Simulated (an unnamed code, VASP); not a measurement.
# One calculation of KCr, two programs

```
K Cr
1.0
     4.24863    0.00000    0.00000
     0.00000    4.24863    0.00000
     0.00000    0.00000    4.24863
K Cr
1 1
Direct
  0.00000 0.00000 0.00000
  0.50000 0.50000 0.50000
```

Alike in both runs: task relaxation of cell and atoms; functional PBE; k mesh 14 × 14 × 14; occupations gaussian, width 0.1 eV; collinear spin.

|  | VASP | unnamed code |
| --- | --- | --- |
| version | VASP 6.6.1 | unnamed code |
| potentials or method | VASP PAW PBE potentials, release 64 (K_sv, Cr_pv) | scalar-relativistic, plane waves, PAW |
| plane-wave cutoff (eV) | 500 | 420 |
| valence electrons in the cell | 21 | 23 |

```tsv
	VASP	unnamed code	unnamed code less VASP
gap on the k mesh at the Fermi level, each at its own relaxed structure (eV)	none	none	-
net moment per atom (μB)	2.60	2.60	0.000
size of the moment on the site where the two differ most (μB)	4.25	4.70	+0.443
relaxed volume (Å³/atom)	38.35	38.35	0.000
relaxed length of the cell vector where the two differ most in proportion (Å)	4.249	4.249	0.0000
```

Site moments also hang on the region over which each program counts them. A gap of «none» marks a metal or a gap that the smearing closes. VASP's potentials hold 21 valence electrons a cell and the unnamed code's 23, so a difference there can come from the potentials and not from the codes.

Noted on VASP's run: the relaxation stopped at its first step, so nothing moved.

Time and hardware:

- unnamed code: 41 s of wall time on 1 thread of an Arm Neoverse V2, started by `dft run input.yaml --threads 1 --pin off --max-ram 2560MiB --backend cpu --events-out ev --progress --plain --runs-dir out`.

Each run was timed once on a host shared with other jobs, which can slow it. The unnamed code's time covers its whole relaxation, of 2 steps. The unnamed code was a development build.
